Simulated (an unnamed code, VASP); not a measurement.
**One calculation of B, two programs**

The input INCAR:

```
SYSTEM = B
ALGO = Normal
EDIFF = 1E-6
ENCUT = 520
GGA = CA
GGA_COMPAT = .FALSE.
ISIF = 2
ISMEAR = -1
LASPH = .TRUE.
LCHARG = .FALSE.
LNONCOLLINEAR = .TRUE.
LORBIT = 11
LORBMOM = .TRUE.
LREAL = .FALSE.
LSORBIT = .TRUE.
LWAVE = .FALSE.
MAGMOM = 0 0 0 0 0 0
NBANDS = 18
NELM = 150
PREC = Accurate
SIGMA = 0.1
```

Contents of KPOINTS:

```
k-points
0
G
  21 21 5
  0 0 0
```

The input POSCAR:

```
B
1.0
    1.6962388030      0.0000000000      0.0000000000
   -0.8481194015      1.4689858943      0.0000000000
    0.0000000000      0.0000000000      6.9341498130
B
2
Direct
    0.3333333333      0.6666666667      0.2500000000
    0.6666666667      0.3333333333      0.7500000000
```

Input for the unnamed code:

```yaml
crystal:
  lattice:
    - [1.696238803, 0.0, 0.0]
    - [-0.8481194015, 1.4689858943, 0.0]
    - [0.0, 0.0, 6.934149813]
  atoms:
    - { symbol: B, position: [0.3333333333, 0.6666666667, 0.25] }
    - { symbol: B, position: [0.6666666667, 0.3333333333, 0.75] }
hamiltonian:
  xc: lda
  pseudopotentials:
    kind: paw_fr
    paw:
      B: "pseudopotentials/B.paw"
basis:
  ecutwfc: 420
  fft_grid_basis: typed
kpoints:
  mp_grid: { grid: [21, 21, 5], shift: [0, 0, 0] }
magnetization:
  noncollinear: true
  spin_orbit: true
scf:
  occupations: { method: fermi_dirac, width: 0.1 }
```

Alike in both runs: task single point; functional LDA; k mesh 21 × 21 × 5; occupations fermi-dirac, width 0.1 eV; non-collinear spin, spin-orbit coupling.

|  | VASP | unnamed code |
| --- | --- | --- |
| version | VASP 6.6.1 | unnamed code |
| potentials or method | VASP PAW LDA potentials, release 64 (B), cutoff 520 eV | plane waves (420 eV) with PAW, fully relativistic with spin-orbit coupling |
| valence electrons in the cell | 6 | 6 |

```csv
,VASP,unnamed code,unnamed code less VASP
net moment per atom (μB),0.00,0.00,0.000
```

LDA's correlation is that of Perdew and Zunger in VASP and of Perdew and Wang (1992) in the unnamed code.

Run times:

- unnamed code: 2.2 s of wall time on 2 threads of an Arm Neoverse V1.

Each time is that of a single run on a shared host, so it is rough. A run may also have computed things that aren't shown. The unnamed code was a development build. These times show the scale of the cost.
